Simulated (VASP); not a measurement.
**BP: relaxation of cell and atoms with LDA**

Crystal: BP.

```
B P
1.0
     0.00000    2.27000    2.27000
     2.27000    0.00000    2.27000
     2.27000    2.27000    0.00000
B P
1 1
Direct
  0.00000 0.00000 0.00000
  0.25000 0.25000 0.25000
```

```json
{"Program": "VASP 6.6.1", "Task": "relaxation of cell and atoms", "Functional": "LDA", "Potentials or basis": "VASP PAW LDA potentials, release 64 (B, P)", "Cutoff": "500 eV", "k mesh": "8 × 8 × 8", "Occupations": "gaussian, width 0.01 eV", "Spin": "no spin polarisation", "Dipole correction": "no", "Further INCAR settings": "ALGO = Normal; EDIFF = 1e-07; IBRION = 2; EDIFFG = -0.002; NSW = 80; ISIF = 3"}
```

The relaxed volume is 11.31 Å³/atom, the relaxed cell is a = 3.175 Å, b = 3.175 Å, c = 3.175 Å, α = 60.00°, β = 60.00°, γ = 60.00° and the space group after relaxing (to 0.1 Å) is F-43m (No. 216). The energy gained by relaxing is 6.8 meV/atom. The ionic steps are 3 and the pressure after relaxing is 0.0 GPa. The band gap on the k mesh is 1.18 eV (least direct gap 3.43 eV).

Step by step:
```
step  energy change (eV)  largest force (eV/Å)  pressure (GPa)  volume (Å³)
   1              0.0000                0.0000           -5.50        23.39
   2             -0.0055                0.0000            4.65        22.06
   3             -0.0136                0.0000           -0.02        22.63
```

Final structure:
```yaml
crystal:
  lattice:
    - [0.00000, 2.24492, 2.24492]
    - [2.24492, 0.00000, 2.24492]
    - [2.24492, 2.24492, 0.00000]
  atoms:
    - { symbol: B, position: [0.00000, 0.00000, 0.00000] }
    - { symbol: P, position: [0.25000, 0.25000, 0.25000] }
```

Levels at points of the mesh, in eV from the valence-band top:
```tsv
k point	band 1	band 2	band 3	band 4	band 5	band 6	band 7	band 8
(0.00, 0.00, 0.00)	-15.68	0.00	0.00	0.00	3.43	3.43	3.43	7.86
(0.50, 0.00, 0.00)	-12.22	-9.24	-1.79	-1.79	3.98	4.70	4.70	10.04
(0.50, 0.50, 0.00)	-10.68	-8.65	-4.22	-4.22	1.24	1.53	12.30	12.30
```

Run time: 10 s on 1 thread of Intel Xeon 8481C, with other jobs on the host, peak memory 0.12 GiB.

A k mesh can miss the band edges.
